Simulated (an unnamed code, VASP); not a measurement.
## Two plane-wave programs on BN

Contents of INCAR:

```
PREC     = Accurate       # precision mode
ENCUT    = 520            # plane-wave cutoff, eV
EDIFF    = 1E-7           # SCF threshold, eV
ISMEAR   = 0              # smearing method
SIGMA    = 0.05           # smearing width, eV
LREAL    = False          # projectors in reciprocal space
LASPH    = True           # aspherical terms in the spheres
NELM     = 60             # most SCF steps
ALGO     = Normal         # electronic algorithm
ISIF     = 2              # what is computed and relaxed
LWAVE    = False          # write WAVECAR
LCHARG   = False          # write CHGCAR
GGA      = CA             # functional
NBANDS   = 16             # bands
```

The input KPOINTS:

```
regular mesh
0
Gamma
  12 12 4
```

File POSCAR:

```
BN
1.0
    2.4871818802      0.0000000000      0.0000000000
   -1.2435909401      2.1539626921      0.0000000000
    0.0000000000      0.0000000000      6.8131373243
B N
2 2
Direct
    0.3333333333      0.6666666667      0.2500000000
    0.6666666667      0.3333333333      0.7500000000
    0.3333333333      0.6666666667      0.7500000000
    0.6666666667      0.3333333333      0.2500000000
```

Input for the unnamed code:

```yaml
crystal:
  lattice:
    - [2.4871818802, 0.0, 0.0]
    - [-1.2435909401, 2.1539626921, 0.0]
    - [0.0, 0.0, 6.8131373243]
  atoms:
    - { symbol: B, position: [0.3333333333, 0.6666666667, 0.25] }
    - { symbol: B, position: [0.6666666667, 0.3333333333, 0.75] }
    - { symbol: "N", position: [0.3333333333, 0.6666666667, 0.75] }
    - { symbol: "N", position: [0.6666666667, 0.3333333333, 0.25] }
basis:
  ecutwfc: 520.0
kpoints:
  mp_grid: { grid: [12, 12, 4] }
hamiltonian:
  xc: lda
  pseudopotentials: { kind: paw, paw: { folder: soft_1 } }
scf:
  occupations: { method: gaussian, width: 0.05 }
output:
  forces: true
  stress: true
  eigenvalues: true
  write_density: true
  write_potential: true
  elf: true
  volumetric_format: npy
```

Alike in both runs: task single point; functional LDA; k mesh 12 × 12 × 4; occupations gaussian, width 0.05 eV; no spin polarisation.

|  | VASP | unnamed code |
| --- | --- | --- |
| version | VASP 6.6.1 | unnamed code |
| potentials or method | VASP PAW LDA potentials, release 64 (B, N), cutoff 520 eV | scalar-relativistic, plane waves, PAW |
| valence electrons in the cell | 16 | 16 |

```csv
,VASP,unnamed code,unnamed code less VASP
gap on the k mesh at the Fermi level (eV),4.15,4.16,+0.012
least direct gap on the mesh (eV),4.55,4.56,+0.006
pressure (GPa),0.6,0.0,-0.59
"traceless stress, the component that is largest in VASP (GPa)",-1.71,-0.95,+0.761
```

LDA's correlation is that of Perdew and Zunger in VASP and of Perdew and Wang (1992) in the unnamed code.

How long it took:

- unnamed code: 1.6 s of wall time on 1 thread of an Intel Xeon 6975P-C (Granite Rapids), started by `dft run input.yaml --threads 1 --pin off --max-ram 2048MiB --backend cpu --events-out ev --progress --plain --runs-dir out`.

Each time is that of a single run on a host shared with other jobs, which can slow it. A time includes anything else that the run computed. The unnamed code was a development build. These times show the scale of the cost.
